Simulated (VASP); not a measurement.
# InAs (F-43m) in VASP: further runs

The runs below take InAs through single point, with PBE.

Program: VASP 6.6.1. These are calculated values, not measurements. Logs are shortened: lines on timing, memory, paths and dates and some standing lists are left out, and cuts for length are marked.

**1. The cell of the first run**

The structure is cubic, space group F-43m (No. 216). Conventional cell: a = 6.157 Å, b = 6.157 Å, c = 6.157 Å, α = 90.00°, β = 90.00°, γ = 90.00°. In (site symmetry -43m) has 4 As at 2.67 Å within 3.5 Å. Within 3.5 Å of As (site symmetry -43m) lie 4 In at 2.67 Å.

**2. Single point, PBE (29.18 Å³/atom)**

File INCAR:

```
ALGO = Normal ; EDIFF = 1E-6
ENCUT = 500 ; GGA = PE
GGA_COMPAT = False ; ISIF = 2
ISMEAR = 0 ; LASPH = True
LCHARG = False ; LREAL = False
LWAVE = False ; NBANDS = 16
NELM = 120 ; PREC = Accurate
SIGMA = 0.02
```

File KPOINTS:

```
k-points
0
Gamma
  12 12 12
```

File POSCAR:

```
InAs
1.0
    0.0000000000      3.0786645648      3.0786645648
    3.0786645648      0.0000000000      3.0786645648
    3.0786645648      3.0786645648      0.0000000000
In As
1 1
Direct
    0.0000000000      0.0000000000      0.0000000000
    0.2500000000      0.2500000000      0.2500000000
```

Potentials or basis: VASP PAW PBE potentials, release 64 (In_d, As).

On the command line:

```console
$ cat potpaw_PBE.64/In_d/POTCAR potpaw_PBE.64/As/POTCAR > POTCAR
$ mpirun -np 1 vasp_std > vasp.out
```

OUTCAR:

```text
EDIFF = 1E-6
   ENCUT = 500
   GGA = PE
   ISIF = 2
   ISMEAR = 0
   LASPH = True
   LREAL = False
   NELM = 120
   PREC = Accurate

 ion  position               nearest neighbor table
   1  0.000  0.000  0.000-   2 2.67   2 2.67   2 2.67   2 2.67
   2  0.250  0.250  0.250-   1 2.67   1 2.67   1 2.67   1 2.67

  LATTYP: Found a face centered cubic cell.
 ALAT       =     6.1573291296

  Lattice vectors:

 A1 = (   0.0000000000,   3.0786645648,   3.0786645648)
 A2 = (   3.0786645648,   0.0000000000,   3.0786645648)
 A3 = (   3.0786645648,   3.0786645648,   0.0000000000)

Analysis of symmetry for initial positions (statically):
=====================================================================
 Subroutine PRICEL returns:
 Original cell was already a primitive cell.

 Routine SETGRP: Setting up the symmetry group for a
 face centered cubic supercell.

 Subroutine GETGRP returns: Found 24 space group operations
 (whereof 24 operations were pure point group operations)
 out of a pool of 48 trial point group operations.

The static configuration has the point symmetry T_d .

Analysis of symmetry for dynamics (positions and initial velocities):
=====================================================================
 Subroutine PRICEL returns:
 Original cell was already a primitive cell.

 Routine SETGRP: Setting up the symmetry group for a
 face centered cubic supercell.

 Subroutine GETGRP returns: Found 24 space group operations
 (whereof 24 operations were pure point group operations)
 out of a pool of 48 trial point group operations.

The dynamic configuration has the point symmetry T_d .

 Subroutine INISYM returns: Found 24 space group operations
 (whereof 24 operations are pure point group operations),
 and found     1 'primitive' translations

----------------------------------------------------------------------------------------

                                     Primitive cell

  volume of cell :      58.3602

  direct lattice vectors                    reciprocal lattice vectors
     0.000000000  3.078664565  3.078664565    -0.162408080  0.162408080  0.162408080
     3.078664565  0.000000000  3.078664565     0.162408080 -0.162408080  0.162408080
     3.078664565  3.078664565  0.000000000     0.162408080  0.162408080 -0.162408080

  length of vectors
     4.353889182  4.353889182  4.353889182     0.281299046  0.281299046  0.281299046

  position of ions in fractional coordinates (direct lattice)
     0.000000000  0.000000000  0.000000000
     0.250000000  0.250000000  0.250000000

  ion indices of the primitive-cell ions
   primitive index   ion index
                 1           1
                 2           2

----------------------------------------------------------------------------------------

 KPOINTS: k-points

Automatic generation of k-mesh.
 Grid dimensions read from file:
 generate k-points for:   12   12   12

 Generating k-lattice:

  Cartesian coordinates                     Fractional coordinates (reciprocal lattice)
    -0.013534007  0.013534007  0.013534007     0.083333333  0.000000000  0.000000000
     0.013534007 -0.013534007  0.013534007     0.000000000  0.083333333  0.000000000
     0.013534007  0.013534007 -0.013534007     0.000000000  0.000000000  0.083333333

  Length of vectors
     0.023441587  0.023441587  0.023441587

  Shift w.r.t. Gamma in fractional coordinates (k-lattice)
     0.000000000  0.000000000  0.000000000

 Subroutine IBZKPT returns following result:
 ===========================================

 Found     72 irreducible k-points:

 Following reciprocal coordinates:
            Coordinates               Weight
  0.000000  0.000000  0.000000      1.000000
  0.083333  0.000000  0.000000      8.000000
  0.166667  0.000000  0.000000      8.000000
  0.250000  0.000000  0.000000      8.000000
  0.333333  0.000000  0.000000      8.000000
  0.416667  0.000000  0.000000      8.000000
[... 16 lines left out ...]
  0.500000  0.166667  0.000000     24.000000
 -0.416667  0.166667  0.000000     24.000000
 [... further k-points ...]
   k-points           NKPTS =     72   k-points in BZ     NKDIM =     72   number of bands    NBANDS=     16
   number of dos      NEDOS =    301   number of ions     NIONS =      2
   total plane-waves  NPLWV =  32768
   dimension x,y,z NGX =    32 NGY =   32 NGZ =   32
   dimension x,y,z NGXF=    64 NGYF=   64 NGZF=   64
   ions per type =               1   1
   NGX,Y,Z   is equivalent  to a cutoff of  12.22, 12.22, 12.22 a.u.
   NGXF,Y,Z  is equivalent  to a cutoff of  24.44, 24.44, 24.44 a.u.
 SYSTEM =  unknown system
   PREC   = accura    normal or accurate (medium, high low for compatibility)
   ISTART =      0    job   : 0-new  1-cont  2-samecut
   ICHARG =      2    charge: 1-file 2-atom 10-const
   ISPIN  =      1    spin polarized calculation?
   LNONCOLLINEAR =      F non collinear calculations
   LSORBIT =      F    spin-orbit coupling
   LASPH  =      T    aspherical Exc in radial PAW
   ENCUT  =  500.0 eV  36.75 Ry    6.06 a.u.   7.94  7.94  7.94*2*pi/ulx,y,z
   NELM   =    120;   NELMIN=  2; NELMDL= -5     # of ELM steps
   EDIFF  = 0.1E-05   stopping-criterion for ELM
   LREAL  =      F    real-space projection
   EDIFFG = 0.1E-04   stopping-criterion for IOM
   NSW    =      0    number of steps for IOM
   IBRION =     -1    ionic relax: 0-MD 1-quasi-New 2-CG
   NFREE  =      0    steps in history (QN), initial steepest desc. (CG)
   ISIF   =      2    stress and relaxation
   ISYM   =      2    0-nonsym 1-usesym 2-fastsym
   POTIM  = 0.5000    time-step for ionic-motion
   TEBEG  =    0.0;   TEEND  =   0.0 temperature during run
   PSTRESS=    0.0 pullay stress
   NELECT =      18.0000    total number of electrons
   NUPDOWN=      -1.0000    fix difference up-down
   EMIN   =  10.00;   EMAX   =-10.00  energy-range for DOS
   EFERMI =   0.00;   METHOD = LEGACY
   ISMEAR =     0;   SIGMA  =   0.02  broadening in eV -4-tet -1-fermi 0-gaus
   EFERMI_NEDOS =   21; number of points for ismear=-14 and -15
   IALGO  =     38    algorithm
   IMIX   =      4    mixing-type and parameters
     AMIX     =   0.40;   BMIX     =  1.00
     AMIX_MAG =   1.60;   BMIX_MAG =  1.00
  volume/ion in A,a.u.               =      29.18       196.92
  Fermi-wavevector in a.u.,A,eV,Ry     =   1.106097  2.090221 16.646062  1.223451
  Thomas-Fermi vector in A             =   2.242593
   LORBIT       =      0    0 simple, 1 ext, 2 COOP (PROOUT), +10 PAW based schemes
   GGA     = PE    functional components
   LHFCALC =     F    Hartree Fock is set to
   AEXX    =    0.0000 exact exchange contribution
   IVDW    =     0    specifies the selected vdW correction
   LEPSILON=     F    determine dielectric tensor
   LRPA    =     F    only Hartree local field effects (RPA)
 non-spin polarized calculation
 Gauss-broadening in eV      SIGMA  =   0.02
  energy-cutoff  :      500.00
  volume of cell :       58.36
 maximum number of plane-waves:      1524
   NGX = 15   NGY = 15   NGZ = 15

 number of electron      18.0000006 magnetization

 Free energy of the ion-electron system (eV)
  ---------------------------------------------------
  ext. energy  EPLUGINS =         0.00000000
  ---------------------------------------------------
  free energy    TOTEN  =        -7.71749085 eV

  energy without entropy =       -7.71747299  energy(sigma->0) =       -7.71748192

 E-fermi :   3.9801     XC(G=0):  -8.8576

 val. band max:        3.9740316744   @ k =   0.0000   0.0000   0.0000
 cond. band min:       4.6365308422   @ k =   0.0833   0.0000   0.0000
 fundamental gap:      0.6624991678
 Fermi energy:         3.9801229260

 k-point     1 :       0.0000    0.0000    0.0000
  band No.  band energies     occupation
      1     -10.3156      2.00000
      2     -10.3156      2.00000
      3     -10.3156      2.00000
      4     -10.2108      2.00000
      5     -10.2108      2.00000
      6      -7.5507      2.00000
[... 8 lines left out ...]
     15      13.5159      0.00000
     16      13.5159      0.00000

 k-point     2 :       0.0833    0.0000    0.0000
  band No.  band energies     occupation
      1     -10.3228      2.00000
      2     -10.3134      2.00000
      3     -10.3134      2.00000
      4     -10.2109      2.00000
      5     -10.2109      2.00000
      6      -7.4851      2.00000
[... 8 lines left out ...]
     15      12.9847      0.00000
     16      12.9847      0.00000

 k-point     3 :       0.1667    0.0000    0.0000
  band No.  band energies     occupation
      1     -10.3419      2.00000
      2     -10.3075      2.00000
      3     -10.3075      2.00000
      4     -10.2107      2.00000
      5     -10.2107      2.00000
      6      -7.2956      2.00000
[... 8 lines left out ...]
     15      12.5025      0.00000
     16      12.5025      0.00000

 k-point     4 :       0.2500    0.0000    0.0000
  band No.  band energies     occupation
      1     -10.3670      2.00000
      2     -10.3004      2.00000
      3     -10.3004      2.00000
      4     -10.2097      2.00000
      5     -10.2097      2.00000
      6      -7.0064      2.00000
[... 8 lines left out ...]
     15      12.4593      0.00000
     16      12.4593      0.00000
[... 324 lines left out ...]
 k-point    22 :       0.4167    0.1667    0.0000
  band No.  band energies     occupation
      1     -10.4136      2.00000
      2     -10.2848      2.00000
      3     -10.2799      2.00000
      4     -10.2180      2.00000
      5     -10.2012      2.00000
      6      -6.3811      2.00000
[... 8 lines left out ...]
     15      13.9030      0.00000
     16      14.5635      0.00000

 k-point    23 :       0.5000    0.1667    0.0000
  band No.  band energies     occupation
      1     -10.4222      2.00000
      2     -10.2838      2.00000
      3     -10.2783      2.00000
      4     -10.2140      2.00000
      5     -10.2022      2.00000
      6      -6.1453      2.00000
[... 8 lines left out ...]
     15      14.1715      0.00000
     16      14.6311      0.00000

 k-point    24 :      -0.4167    0.1667    0.0000
  band No.  band energies     occupation
      1     -10.4219      2.00000
      2     -10.2842      2.00000
      3     -10.2796      2.00000
      4     -10.2100      2.00000
      5     -10.2056      2.00000
      6      -6.1090      2.00000
[... 8 lines left out ...]
     15      13.5125      0.00000
     16      13.9387      0.00000

 [... further k-points ...]

------------------------ aborting loop because EDIFF is reached ----------------------------------------

  FORCE on cell =-STRESS in cart. coord.  units (eV):
  Direction    XX          YY          ZZ          XY          YZ          ZX
  --------------------------------------------------------------------------------------
  -------------------------------------------------------------------------------------
  Total        0.2764472      0.2764472      0.2764472      0.0000000     -0.0000000      0.0000000
  in kB        7.5893693      7.5893693      7.5893693      0.0000000     -0.0000000      0.0000000
  external PRESSURE =       7.5893693 kB  Pullay stress =       0.0000000 kB

 VOLUME and BASIS-vectors are now :
 -----------------------------------------------------------------------------
  energy-cutoff  :      500.00
  volume of cell :       58.36
      direct lattice vectors                 reciprocal lattice vectors
     0.000000000  3.078664565  3.078664565    -0.162408080  0.162408080  0.162408080
     3.078664565  0.000000000  3.078664565     0.162408080 -0.162408080  0.162408080
     3.078664565  3.078664565  0.000000000     0.162408080  0.162408080 -0.162408080

 POSITION                                       TOTAL-FORCE (eV/Angst)
 -----------------------------------------------------------------------------------
      0.00000      0.00000      0.00000         0.000000      0.000000      0.000000
      1.53933      1.53933      1.53933        -0.000000     -0.000000     -0.000000
 -----------------------------------------------------------------------------------
    total drift:                               -0.000000     -0.000000      0.000000

  FREE ENERGIE OF THE ION-ELECTRON SYSTEM (eV)
  ---------------------------------------------------
  free  energy   TOTEN  =        -7.7174908490 eV

  energy  without entropy=       -7.7174729945  energy(sigma->0) =       -7.71748192
```

Wall time 52 s (1 thread of Intel Xeon (Emerald Rapids), shared host); peak memory 0.21 GiB.

What came out:

```
Free energy            : -7.7175 eV
Pressure               : 0.8 GPa
Band gap on the k mesh : zero (filled and empty bands touch)
```

Caveat: semilocal functionals underestimate gaps, and a narrow one can read as zero; spin-orbit coupling is left out, which moves the levels of the heavy elements.

**3. Single point, PBE (28.35 Å³/atom)**

This run uses another cell than the first one, of 28.35 Å³/atom.

File INCAR:

```
PREC = Accurate
ENCUT = 500
EDIFF = 1E-6
ISMEAR = 0
SIGMA = 0.02
LREAL = False
LASPH = True
NELM = 120
ALGO = Normal
ISIF = 2
LWAVE = False
LCHARG = True
GGA = PE
LELF = True
LVHAR = True
NBANDS = 16
GGA_COMPAT = False
```

File KPOINTS:

```
regular mesh
0
Gamma
  12 12 12
```

File POSCAR:

```
InAs
1.0
    0.0000000000      3.0490601873      3.0490601873
    3.0490601873      0.0000000000      3.0490601873
    3.0490601873      3.0490601873      0.0000000000
In As
1 1
Direct
    0.0000000000      0.0000000000      0.0000000000
    0.2500000000      0.2500000000      0.2500000000
```

Potentials or basis: VASP PAW PBE potentials, release 64 (In_d, As).

On the command line:

```console
$ cat potpaw_PBE.64/In_d/POTCAR potpaw_PBE.64/As/POTCAR > POTCAR
$ mpirun -np 1 vasp_std > vasp.out
```

OUTCAR:

```text
PREC = Accurate
   ENCUT = 500
   EDIFF = 1E-6
   ISMEAR = 0
   LREAL = False
   LASPH = True
   NELM = 120
   ISIF = 2
   GGA = PE

 ion  position               nearest neighbor table
   1  0.000  0.000  0.000-   2 2.64   2 2.64   2 2.64   2 2.64
   2  0.250  0.250  0.250-   1 2.64   1 2.64   1 2.64   1 2.64

  LATTYP: Found a face centered cubic cell.
 ALAT       =     6.0981203746

  Lattice vectors:

 A1 = (   0.0000000000,   3.0490601873,   3.0490601873)
 A2 = (   3.0490601873,   0.0000000000,   3.0490601873)
 A3 = (   3.0490601873,   3.0490601873,   0.0000000000)

Analysis of symmetry for initial positions (statically):
=====================================================================
 Subroutine PRICEL returns:
 Original cell was already a primitive cell.

 Routine SETGRP: Setting up the symmetry group for a
 face centered cubic supercell.

 Subroutine GETGRP returns: Found 24 space group operations
 (whereof 24 operations were pure point group operations)
 out of a pool of 48 trial point group operations.

The static configuration has the point symmetry T_d .

Analysis of symmetry for dynamics (positions and initial velocities):
[... 153 lines left out ...]
  ext. energy  EPLUGINS =         0.00000000
  ---------------------------------------------------
  free energy    TOTEN  =        -7.70108090 eV

  energy without entropy =       -7.70106305  energy(sigma->0) =       -7.70107197

 E-fermi :   4.2604     XC(G=0):  -8.9832

 val. band max:        4.2543192500   @ k =   0.0000   0.0000   0.0000
 cond. band min:       4.9985564473   @ k =   0.0833   0.0000   0.0000
 fundamental gap:      0.7442371972
 Fermi energy:         4.2604105074

 k-point     1 :       0.0000    0.0000    0.0000
  band No.  band energies     occupation
      1     -10.0866      2.00000
      2     -10.0866      2.00000
      3     -10.0866      2.00000
      4      -9.9709      2.00000
      5      -9.9709      2.00000
      6      -7.4465      2.00000
[... 433 lines left out ...]
      3     -10.0466      2.00000
      4      -9.9701      2.00000
      5      -9.9652      2.00000
      6      -5.9120      2.00000
[... 8 lines left out ...]
     15      13.8765      0.00000
     16      14.3148      0.00000

 [... further k-points ...]
[... 5 lines left out ...]
  --------------------------------------------------------------------------------------
  -------------------------------------------------------------------------------------
  Total        0.8414825      0.8414825      0.8414825      0.0000000     -0.0000000     -0.0000000
  in kB       23.7808676     23.7808676     23.7808676      0.0000000     -0.0000000     -0.0000000
  external PRESSURE =      23.7808676 kB  Pullay stress =       0.0000000 kB

 VOLUME and BASIS-vectors are now :
 -----------------------------------------------------------------------------
  energy-cutoff  :      500.00
  volume of cell :       56.69
      direct lattice vectors                 reciprocal lattice vectors
     0.000000000  3.049060187  3.049060187    -0.163984956  0.163984956  0.163984956
     3.049060187  0.000000000  3.049060187     0.163984956 -0.163984956  0.163984956
     3.049060187  3.049060187  0.000000000     0.163984956  0.163984956 -0.163984956

 POSITION                                       TOTAL-FORCE (eV/Angst)
 -----------------------------------------------------------------------------------
      0.00000      0.00000      0.00000        -0.000000      0.000000     -0.000000
      1.52453      1.52453      1.52453         0.000000     -0.000000      0.000000
 -----------------------------------------------------------------------------------
    total drift:                               -0.000000     -0.000000     -0.000000

  FREE ENERGIE OF THE ION-ELECTRON SYSTEM (eV)
  ---------------------------------------------------
  free  energy   TOTEN  =        -7.7010808998 eV

  energy  without entropy=       -7.7010630454  energy(sigma->0) =       -7.70107197
```

stdout:

```text
POSCAR found type information on POSCAR InAs
 POSCAR found :  2 types and       2 ions
 scaLAPACK will be used
 LDA part: xc-table for (Slater+PW92), standard interpolation
 POSCAR, INCAR and KPOINTS ok, starting setup
 FFT: planning ... GRIDC
 FFT: planning ... GRID_SOFT
 FFT: planning ... GRID
 WAVECAR not read
 entering main loop
```

It took 33 s on 1 thread of Intel Xeon 8481C, shared host; peak memory 0.21 GiB.

What came out:

```
Free energy            : -7.7011 eV
Pressure               : 2.4 GPa
Band gap on the k mesh : zero (filled and empty bands touch)
```

Levels at points of the mesh, in eV from the Fermi level:
```
           k point  band 6  band 7  band 8  band 9  band 10  band 11  band 12  band 13
(0.00, 0.00, 0.00)  -11.71   -0.33   -0.01   -0.01    -0.01     3.89     3.89     3.89
(0.50, 0.00, 0.00)  -10.31   -5.64   -0.96   -0.96     0.90     4.66     4.66     6.82
(0.50, 0.50, 0.00)   -9.80   -5.74   -2.24   -2.24     1.58     2.05     9.02     9.09
```

Caveat: semilocal functionals underestimate gaps, and a narrow one can read as zero; spin-orbit coupling is left out, which moves the levels of the heavy elements.

The gap in the log of VASP goes by the Fermi energy; the results here count the filled bands.